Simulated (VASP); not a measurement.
Na3HfScSi2SO12:

```
CELL_PARAMETERS angstrom
7.92168 -4.56593 0.00000
7.92168 4.56593 0.00000
-5.32891 0.00000 7.57223
ATOMIC_POSITIONS crystal
Na 0.74358 0.87164 0.72735
Na 0.09871 0.23997 0.73255
Na 0.87164 0.74358 0.22735
Na 0.23997 0.09871 0.23255
Na 0.96434 0.49884 0.48389
Na 0.49884 0.96434 0.98389
Hf 0.14339 0.66354 0.94154
Hf 0.66354 0.14339 0.44154
Sc 0.84611 0.35803 0.05666
Sc 0.35803 0.84611 0.55666
Si 0.75341 0.54925 0.76120
Si 0.05009 0.96012 0.75649
Si 0.96012 0.05009 0.25649
Si 0.54925 0.75341 0.26120
S 0.45516 0.25306 0.74768
S 0.25306 0.45516 0.24768
O 0.79468 0.52365 0.94069
O 0.01296 0.13283 0.92893
O 0.61314 0.28365 0.90126
O 0.13283 0.01296 0.42893
O 0.52365 0.79468 0.44069
O 0.28365 0.61314 0.40126
O 0.22105 0.47381 0.08263
O 0.98961 0.86787 0.08040
O 0.36787 0.71909 0.09266
O 0.86787 0.98961 0.58040
O 0.47381 0.22105 0.58263
O 0.71909 0.36787 0.59266
O 0.09543 0.43674 0.23916
O 0.93984 0.22622 0.23586
O 0.73645 0.59173 0.24189
O 0.22622 0.93984 0.73586
O 0.43674 0.09543 0.73916
O 0.59173 0.73645 0.74189
O 0.93766 0.55263 0.76629
O 0.06221 0.77749 0.76603
O 0.28674 0.40739 0.76684
O 0.77749 0.06221 0.26603
O 0.55263 0.93766 0.26629
O 0.40739 0.28674 0.26684
```

Base run:

* Program: VASP 6.6.1
* Functional: PBE
* Potentials or basis: VASP PAW PBE potentials, release 64 (Na_pv, Hf_pv, Sc_sv, Si, S, O)
* Cutoff: 520 eV
* k mesh: 3 × 3 × 3
* Occupations: fermi-dirac, width 0.02 eV
* Spin: no spin polarisation

Its results: band gap on the k mesh 4.21 eV; pressure 0.2 GPa; largest force 0.488 eV/Å.

Q: The run is repeated on the same cell with these changes: functional from PBE to r2SCAN. What comes out?

A: Band gap on the k mesh 4.76 eV; pressure -4.1 GPa; largest force 0.787 eV/Å.

Caveats: spin-orbit coupling is left out, which moves the levels of the heavy elements; the cell stands under tension (at least some runs); the PAW data sets were made with another functional, which shifts forces and pressure a little (at least some runs).

A k mesh can miss the band edges.

Timing: of two timed runs behind this (inputs of 40 atoms), the shorter took 1.7 min of wall time and the longer 5.5 min, on one NVIDIA H100 GPU, with one MPI rank of Intel Xeon 8481C. Launch command: `mpirun -np 1 vasp_std > vasp.out`. The hosts were shared with other jobs.
